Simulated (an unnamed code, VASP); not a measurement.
# One calculation of TePdS, two programs

Contents of POSCAR:

```
TePdS
1.0
    3.9885839222      0.0000000000      0.0000000000
   -1.9942919611      3.4542150017      0.0000000000
    0.0000000000      0.0000000000     30.6553102384
Pd S Te
1 1 1
Direct
    0.3333333333      0.6666666667      0.2943292220
    0.6666666667      0.3333333333      0.3331504490
    0.6666666667      0.3333333333      0.2532812735
```

File INCAR.step1:

```
PREC = Accurate ; ENCUT = 520
EDIFF = 1E-5 ; ISMEAR = 0
SIGMA = 0.01 ; LREAL = F
LASPH = T ; NELM = 100
ALGO = Normal ; ISIF = 2
LWAVE = T ; LCHARG = F
LDIPOL = T ; IDIPOL = 3
DIPOL = 0.5 0.5 0.294 ; NBANDS = 18
GGA = PE
```

Contents of INCAR.step2:

```
PREC = Accurate ; ENCUT = 520
EDIFF = 1E-7 ; ISMEAR = 0
SIGMA = 0.01 ; LREAL = F
LASPH = T ; NELM = 100
ALGO = Normal ; ISIF = 2
LWAVE = F ; LCHARG = F
LDIPOL = T ; IDIPOL = 3
DIPOL = 0.5 0.5 0.294 ; GGA = PE
LHFCALC = T ; HFSCREEN = 0.2079
PRECFOCK = Normal ; NBANDS = 18
ISTART = 1
```

Contents of KPOINTS:

```
Automatic mesh
0
Gamma
  6 6 1
```

Input for the unnamed code:

```yaml
crystal:
  lattice:
    - [3.9885839222, 0.0, 0.0]
    - [-1.9942919611, 3.4542150017, 0.0]
    - [0.0, 0.0, 30.6553102384]
  atoms:
    - { symbol: Pd, position: [0.3333333333, 0.6666666667, 0.294329222] }
    - { symbol: S, position: [0.6666666667, 0.3333333333, 0.333150449] }
    - { symbol: Te, position: [0.6666666667, 0.3333333333, 0.2532812735] }
  periodic: [true, true, false]
kpoints:
  mp_grid: { grid: [6, 6, 1] }
  band_path:
    path:
      - [0.0, 0.0, 0.0]
      - [0.5, 0.0, 0.0]
      - [0.3333333333, 0.3333333333, 0.0]
      - [-0.0625, 0.03125, 0.0]
      - [0.1, 0.0, 0.0]
    npoints: 1
hamiltonian:
  xc: hse06
scf:
  occupations: { method: fixed }
  n_extra_bands: 4
output:
  forces: true
  stress: true
  eigenvalues: true
  write_density: true
  write_potential: true
  elf: true
  volumetric_format: npy
```

Alike in both runs: task single point; functional HSE06; k mesh 6 × 6 × 1; no spin polarisation.

|  | VASP | unnamed code |
| --- | --- | --- |
| version | VASP 6.6.1 | unnamed code |
| potentials or method | VASP PAW PBE potentials, release 64 (Pd, S, Te) | plane waves, PAW |
| plane-wave cutoff (eV) | 520 | 420 |
| occupations | gaussian, width 0.01 eV | fixed |
| valence electrons in the cell | 22 | 40 |

```csv
,VASP,unnamed code,unnamed code less VASP
gap on the k mesh at the Fermi level (eV),0.08,0.10,+0.014
rms of the force components (eV/Å),0.208,0.169,-0.0391
```

Atom by atom the forces differ by 0.041 eV/Å (rms over components). VASP's potentials hold 22 valence electrons a cell and the unnamed code's 40, so a difference there can come from the potentials and not from the codes. The unnamed code's warnings: metallic iterate, stress exchange threshold loose, stress scf threshold loose, xc potential rough in thin density.

Spin-orbit coupling is off throughout.

Run times:

- unnamed code: 216 s of wall time on 4 threads of an Arm Neoverse V1, started by `dft run input.yaml --threads 4 --pin off --max-ram 5529MiB --backend cpu --events-out ev --progress --plain --runs-dir out`.

Each time is that of a single run on a shared host, so it is rough. A time includes anything else that the run computed. The unnamed code was a development build. These times show the scale of the cost.
